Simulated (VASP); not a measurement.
# PrYSe3 (P-6m2) in VASP: further runs

PrYSe3 is run at these levels: PBE; tasks: single point, relaxation of cell and atoms.

Program: VASP 6.6.1. These are calculated values, not measurements. Logs are shortened: lines on timing, memory, paths and dates and some standing lists are left out, and cuts for length are marked.

**1. The cell of the first run**

Symmetry: P-6m2, No. 187, hexagonal system. The conventional cell has a = 7.867 Å, b = 7.867 Å, c = 5.796 Å, α = 90.00°, β = 90.00°, γ = 120.00°. Pr (site symmetry -6m2) has 2 Y at 2.90 Å and 6 Se at 3.88 Å within 3.9 Å. Y (site symmetry -6m2) has 3 Se at 2.58 Å and 2 Pr at 2.90 Å within 3.4 Å. Se (site symmetry mm2) has 1 Y at 2.58 Å and 2 Se at 3.40 Å within 3.5 Å.

The cell was generated, and may not be a known phase.

**2. Single point, PBE**

Input file INCAR:

```
  ALGO = Normal
  EDIFF = 1E-6
  ENCUT = 500
  GGA = PE
  GGA_COMPAT = False
  ISIF = 2
  ISMEAR = 0
  LASPH = True
  LCHARG = False
  LMAXMIX = 6
  LREAL = False
  LWAVE = False
  NBANDS = 28
  NELM = 200
  PREC = Accurate
  SIGMA = 0.15
```

Input file KPOINTS:

```
k-points
0
Gamma
  3 3 3
```

Input file POSCAR:

```
PrYSe3
1.0
    7.8665486480      0.0000000039      0.0000000000
   -3.9332743274      6.8126309673      0.0000000000
    0.0000000000      0.0000000000      5.7959112017
Pr Y Se
1 1 3
Direct
    0.0000000000      0.0000000000      0.0000000000
    0.0000000000      0.0000000000      0.5000000000
    0.1891689714      0.8108310286      0.5000000000
    0.1891689714      0.3783379429      0.5000000000
    0.6216620571      0.8108310286      0.5000000000
```

Potentials or basis: VASP PAW PBE potentials, release 64 (Pr_3, Y_sv, Se), 4f in core.

Command:

```bash
$ cat potpaw_PBE.64/Pr_3/POTCAR potpaw_PBE.64/Y_sv/POTCAR potpaw_PBE.64/Se/POTCAR > POTCAR
$ mpirun -np 1 vasp_std > vasp.out
```

OUTCAR:

```text
EDIFF = 1E-6
   ENCUT = 500
   GGA = PE
   ISIF = 2
   ISMEAR = 0
   LASPH = True
   LREAL = False
   NELM = 200
   PREC = Accurate

 ion  position               nearest neighbor table
   1  0.000  0.000  0.000-   2 2.90   2 2.90
   2  0.000  0.000  0.500-   3 2.58   4 2.58   5 2.58   1 2.90   1 2.90
   3  0.189  0.811  0.500-   2 2.58
   4  0.189  0.378  0.500-   2 2.58
   5  0.622  0.811  0.500-   2 2.58

  LATTYP: Found a hexagonal cell.
 ALAT       =     7.8665486480
 C/A-ratio  =     0.7367794265

  Lattice vectors:

 A1 = (   7.8665486480,   0.0000000039,   0.0000000000)
 A2 = (  -3.9332743274,   6.8126309673,   0.0000000000)
 A3 = (   0.0000000000,   0.0000000000,   5.7959112017)

Analysis of symmetry for initial positions (statically):
=====================================================================
 Subroutine PRICEL returns:
 Original cell was already a primitive cell.

 Routine SETGRP: Setting up the symmetry group for a
 hexagonal supercell.

 Subroutine GETGRP returns: Found 12 space group operations
 (whereof 12 operations were pure point group operations)
 out of a pool of 24 trial point group operations.

The static configuration has the point symmetry D_3h.

Analysis of symmetry for dynamics (positions and initial velocities):
=====================================================================
 Subroutine PRICEL returns:
 Original cell was already a primitive cell.

 Routine SETGRP: Setting up the symmetry group for a
 hexagonal supercell.

 Subroutine GETGRP returns: Found 12 space group operations
 (whereof 12 operations were pure point group operations)
 out of a pool of 24 trial point group operations.

The dynamic configuration has the point symmetry D_3h.

 Subroutine INISYM returns: Found 12 space group operations
 (whereof 12 operations are pure point group operations),
 and found     1 'primitive' translations

----------------------------------------------------------------------------------------

                                     Primitive cell

  volume of cell :     310.6139

  direct lattice vectors                    reciprocal lattice vectors
     7.866548648  0.000000004  0.000000000     0.127120551  0.073393085  0.000000000
    -3.933274327  6.812630967  0.000000000    -0.000000000  0.146786169  0.000000000
     0.000000000  0.000000000  5.795911202     0.000000000  0.000000000  0.172535425

  length of vectors
     7.866548648  7.866548648  5.795911202     0.146786169  0.146786169  0.172535425

  position of ions in fractional coordinates (direct lattice)
     0.000000000  0.000000000  0.000000000
     0.000000000  0.000000000  0.500000000
     0.189168971  0.810831029  0.500000000
     0.189168971  0.378337943  0.500000000
     0.621662057  0.810831029  0.500000000

  ion indices of the primitive-cell ions
   primitive index   ion index
                 1           1
                 2           2
                 3           3
                 4           4
                 5           5

----------------------------------------------------------------------------------------

 KPOINTS: k-points

Automatic generation of k-mesh.
 Grid dimensions read from file:
 generate k-points for:    3    3    3

 Generating k-lattice:

  Cartesian coordinates                     Fractional coordinates (reciprocal lattice)
     0.042373517  0.024464362  0.000000000     0.333333333  0.000000000  0.000000000
    -0.000000000  0.048928723  0.000000000     0.000000000  0.333333333  0.000000000
     0.000000000  0.000000000  0.057511808     0.000000000  0.000000000  0.333333333

  Length of vectors
     0.048928723  0.048928723  0.057511808

  Shift w.r.t. Gamma in fractional coordinates (k-lattice)
     0.000000000  0.000000000  0.000000000

 Subroutine IBZKPT returns following result:
 ===========================================

 Found      6 irreducible k-points:

 Following reciprocal coordinates:
            Coordinates               Weight
  0.000000  0.000000  0.000000      1.000000
  0.333333  0.000000  0.000000      6.000000
  0.333333  0.333333  0.000000      2.000000
  0.000000  0.000000  0.333333      2.000000
  0.333333  0.000000  0.333333     12.000000
  0.333333  0.333333  0.333333      4.000000
   k-points           NKPTS =      6   k-points in BZ     NKDIM =      6   number of bands    NBANDS=     28
   number of dos      NEDOS =    301   number of ions     NIONS =      5
   total plane-waves  NPLWV = 151200
   dimension x,y,z NGX =    60 NGY =   60 NGZ =   42
   dimension x,y,z NGXF=   120 NGYF=  120 NGZF=   84
   ions per type =               1   1   3
   NGX,Y,Z   is equivalent  to a cutoff of  12.68, 12.68, 12.05 a.u.
   NGXF,Y,Z  is equivalent  to a cutoff of  25.36, 25.36, 24.09 a.u.
 SYSTEM =  unknown system
   PREC   = accura    normal or accurate (medium, high low for compatibility)
   ISTART =      0    job   : 0-new  1-cont  2-samecut
   ICHARG =      2    charge: 1-file 2-atom 10-const
   ISPIN  =      1    spin polarized calculation?
   LNONCOLLINEAR =      F non collinear calculations
   LSORBIT =      F    spin-orbit coupling
   LASPH  =      T    aspherical Exc in radial PAW
   ENCUT  =  500.0 eV  36.75 Ry    6.06 a.u.  14.34 14.34 10.57*2*pi/ulx,y,z
   NELM   =    200;   NELMIN=  2; NELMDL= -5     # of ELM steps
   EDIFF  = 0.1E-05   stopping-criterion for ELM
   LREAL  =      F    real-space projection
   EDIFFG = 0.1E-04   stopping-criterion for IOM
   NSW    =      0    number of steps for IOM
   IBRION =     -1    ionic relax: 0-MD 1-quasi-New 2-CG
   NFREE  =      0    steps in history (QN), initial steepest desc. (CG)
   ISIF   =      2    stress and relaxation
   ISYM   =      2    0-nonsym 1-usesym 2-fastsym
   POTIM  = 0.5000    time-step for ionic-motion
   TEBEG  =    0.0;   TEEND  =   0.0 temperature during run
   PSTRESS=    0.0 pullay stress
   NELECT =      40.0000    total number of electrons
   NUPDOWN=      -1.0000    fix difference up-down
   EMIN   =  10.00;   EMAX   =-10.00  energy-range for DOS
   EFERMI =   0.00;   METHOD = LEGACY
   ISMEAR =     0;   SIGMA  =   0.15  broadening in eV -4-tet -1-fermi 0-gaus
   EFERMI_NEDOS =   21; number of points for ismear=-14 and -15
   IALGO  =     38    algorithm
   IMIX   =      4    mixing-type and parameters
     AMIX     =   0.40;   BMIX     =  1.00
     AMIX_MAG =   1.60;   BMIX_MAG =  1.00
  volume/ion in A,a.u.               =      62.12       419.23
  Fermi-wavevector in a.u.,A,eV,Ry     =   0.826713  1.562260  9.298952  0.683454
  Thomas-Fermi vector in A             =   1.938792
   LORBIT       =      0    0 simple, 1 ext, 2 COOP (PROOUT), +10 PAW based schemes
   GGA     = PE    functional components
   LHFCALC =     F    Hartree Fock is set to
   AEXX    =    0.0000 exact exchange contribution
   IVDW    =     0    specifies the selected vdW correction
   LEPSILON=     F    determine dielectric tensor
   LRPA    =     F    only Hartree local field effects (RPA)
 non-spin polarized calculation
 Gauss-broadening in eV      SIGMA  =   0.15
  energy-cutoff  :      500.00
  volume of cell :      310.61
 maximum number of plane-waves:      7911
 NGX is ok and might be reduce to    60
   NGX = 29   NGY = 29   NGZ = 21

 number of electron      40.0000002 magnetization

 Free energy of the ion-electron system (eV)
  ---------------------------------------------------
  ext. energy  EPLUGINS =         0.00000000
  ---------------------------------------------------
  free energy    TOTEN  =       -20.80278254 eV

  energy without entropy =      -20.75459071  energy(sigma->0) =      -20.77868663

 E-fermi :  -1.2281     XC(G=0):  -5.6719

 val. band max:       -1.2971067502   @ k =   0.3333   0.3333   0.0000
 cond. band min:      -1.1846927548   @ k =   0.3333   0.0000   0.0000
 fundamental gap:      0.1124139954
 Fermi energy:        -1.2281276563

 k-point     1 :       0.0000    0.0000    0.0000
  band No.  band energies     occupation
      1     -42.6907      2.00000
      2     -39.5941      2.00000
      3     -23.8300      2.00000
      4     -22.7966      2.00000
      5     -22.7966      2.00000
      6     -21.4503      2.00000
[... 20 lines left out ...]
     27       2.6027      0.00000
     28       2.6027      0.00000

 k-point     2 :       0.3333    0.0000    0.0000
  band No.  band energies     occupation
      1     -42.6907      2.00000
      2     -39.5941      2.00000
      3     -23.8300      2.00000
      4     -22.7968      2.00000
      5     -22.7966      2.00000
      6     -21.4503      2.00000
[... 20 lines left out ...]
     27       2.1562      0.00000
     28       2.7262      0.00000

 k-point     3 :       0.3333    0.3333    0.0000
  band No.  band energies     occupation
      1     -42.6907      2.00000
      2     -39.5941      2.00000
      3     -23.8300      2.00000
      4     -22.7968      2.00000
      5     -22.7966      2.00000
      6     -21.4503      2.00000
[... 20 lines left out ...]
     27       2.2995      0.00000
     28       2.3427      0.00000

 k-point     4 :       0.0000    0.0000    0.3333
  band No.  band energies     occupation
      1     -42.6849      2.00000
      2     -39.6076      2.00000
      3     -23.4318      2.00000
      4     -22.7811      2.00000
      5     -22.7811      2.00000
      6     -21.4725      2.00000
[... 20 lines left out ...]
     27       2.1546      0.00000
     28       2.1546      0.00000

 k-point     5 :       0.3333    0.0000    0.3333
  band No.  band energies     occupation
      1     -42.6849      2.00000
      2     -39.6076      2.00000
      3     -23.4318      2.00000
      4     -22.7813      2.00000
      5     -22.7811      2.00000
      6     -21.4725      2.00000
[... 20 lines left out ...]
     27       1.9883      0.00000
     28       2.2434      0.00000

 k-point     6 :       0.3333    0.3333    0.3333
  band No.  band energies     occupation
      1     -42.6849      2.00000
      2     -39.6076      2.00000
      3     -23.4318      2.00000
      4     -22.7814      2.00000
      5     -22.7812      2.00000
      6     -21.4725      2.00000
[... 20 lines left out ...]
     27       1.9783      0.00000
     28       2.2200      0.00000

------------------------ aborting loop because EDIFF is reached ----------------------------------------

  FORCE on cell =-STRESS in cart. coord.  units (eV):
  Direction    XX          YY          ZZ          XY          YZ          ZX
  --------------------------------------------------------------------------------------
  -------------------------------------------------------------------------------------
  Total        0.6794376      0.6794376      0.2875981     -0.0000000      0.0000000      0.0000000
  in kB        3.5046071      3.5046071      1.4834596     -0.0000000      0.0000000      0.0000000
  external PRESSURE =       2.8308913 kB  Pullay stress =       0.0000000 kB

 VOLUME and BASIS-vectors are now :
 -----------------------------------------------------------------------------
  energy-cutoff  :      500.00
  volume of cell :      310.61
      direct lattice vectors                 reciprocal lattice vectors
     7.866548648  0.000000004  0.000000000     0.127120551  0.073393085  0.000000000
    -3.933274327  6.812630967  0.000000000    -0.000000000  0.146786169  0.000000000
     0.000000000  0.000000000  5.795911202     0.000000000  0.000000000  0.172535425

 POSITION                                       TOTAL-FORCE (eV/Angst)
 -----------------------------------------------------------------------------------
      0.00000      0.00000      0.00000         0.000000      0.000000      0.000000
      0.00000      0.00000      2.89796         0.000000      0.000000      0.000000
     -1.70111      5.52389      2.89796        -0.012373      0.007144     -0.000000
     -0.00000      2.57748      2.89796         0.000000     -0.014287      0.000000
      1.70111      5.52389      2.89796         0.012373      0.007144     -0.000000
 -----------------------------------------------------------------------------------
    total drift:                                0.000001     -0.000000      0.000000

  FREE ENERGIE OF THE ION-ELECTRON SYSTEM (eV)
  ---------------------------------------------------
  free  energy   TOTEN  =       -20.8027825420 eV

  energy  without entropy=      -20.7545907102  energy(sigma->0) =      -20.77868663
```

It took 62 s on 1 thread of AMD EPYC 7R13 (Zen 3), shared host; peak memory 0.35 GiB.

What came out:

| Item | Value |
| --- | --- |
| Free energy | -20.8028 eV |
| Pressure | 0.3 GPa |
| Largest force | 0.014 eV/Å |
| Band gap on the k mesh | zero (bands 20 and 21 overlap by 0.27 eV) |

Forces on the atoms (eV/Å):
```
Pr   0.000  0.000  0.000
Y    0.000  0.000  0.000
Se  -0.012  0.007  0.000
Se   0.000 -0.014  0.000
Se   0.012  0.007  0.000
```

Stress tensor (GPa, compression positive):
```
0.35 0.00 0.00
0.00 0.35 0.00
0.00 0.00 0.15
```

Caveat: the k points lie up to 0.36 Å⁻¹ apart; spin-orbit coupling is left out, which moves the levels of the heavy elements; this functional lacks dispersion, which binds layers or chains, so the pressure and a relaxed spacing across them are unreliable; the 4f electrons are frozen in the core, so they carry no moment and show no levels; the run has no spin polarisation.

(Continued in part 2 of 2.)

The gap in the log of VASP goes by the Fermi energy; the results here count the filled bands.